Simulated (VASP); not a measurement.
Wanted: the native input for a VASP 6.6.1 run.

* Task: single point
* Functional: PBE
* Dispersion: D3(BJ)
* Potentials or basis: VASP PAW PBE potentials, release 64 (Co, H)
* Cutoff: 520 eV
* k mesh: 26 × 26 × 26
* Occupations: gaussian, width 0.1 eV
* Spin: collinear spin, ferromagnetic start
* Starting moments: [1.27, 0.0] μB
* Dipole correction: no
* Further INCAR settings: ALGO = Normal; EDIFF = 1e-07; NBANDS = 16

The structure of CoH lies in POSCAR:

```
CoH
1.0
    0.0000000000      1.8303520409      1.8303520409
    1.8303520409      0.0000000000      1.8303520409
    1.8303520409      1.8303520409      0.0000000000
Co H
1 1
Direct
    0.0000000000      0.0000000000      0.0000000000
    0.5000000000      0.5000000000      0.5000000000
```

One way to write it, as run:

INCAR

```
SYSTEM = CoH
PREC = Accurate
ENCUT = 520
EDIFF = 1E-7
ISMEAR = 0
SIGMA = 0.1
LREAL = .FALSE.
LASPH = .TRUE.
NELM = 150
ALGO = Normal
ISIF = 2
LWAVE = .FALSE.
LCHARG = .FALSE.
ISPIN = 2
MAGMOM = 1.27 0
LORBIT = 11
LMAXMIX = 4
GGA = PE
IVDW = 12
NBANDS = 16
```

KPOINTS

```
regular mesh
0
G
  26 26 26
  0 0 0
```

Potentials or basis: VASP PAW PBE potentials, release 64 (Co, H).

Command:

```bash
$ cat potpaw_PBE.64/Co/POTCAR potpaw_PBE.64/H/POTCAR > POTCAR
$ mpirun -np 1 vasp_std > vasp.out
```

It gave:

```
Pressure                                              : -0.4 GPa
Net moment                                            : 1.15 μB per cell
Site moments                                          : Co +1.18; H -0.01 μB
Valence electrons inside the program's atomic spheres : Co 8.42; H 0.56
Dispersion energy per atom                            : -0.281 eV
```

It took 3.7 min on 1 thread of Intel(R) Xeon(R) Platinum 8259CL CPU @ 2.50GHz (Skylake/Cascade Lake), on a shared host, peak memory 0.27 GiB.
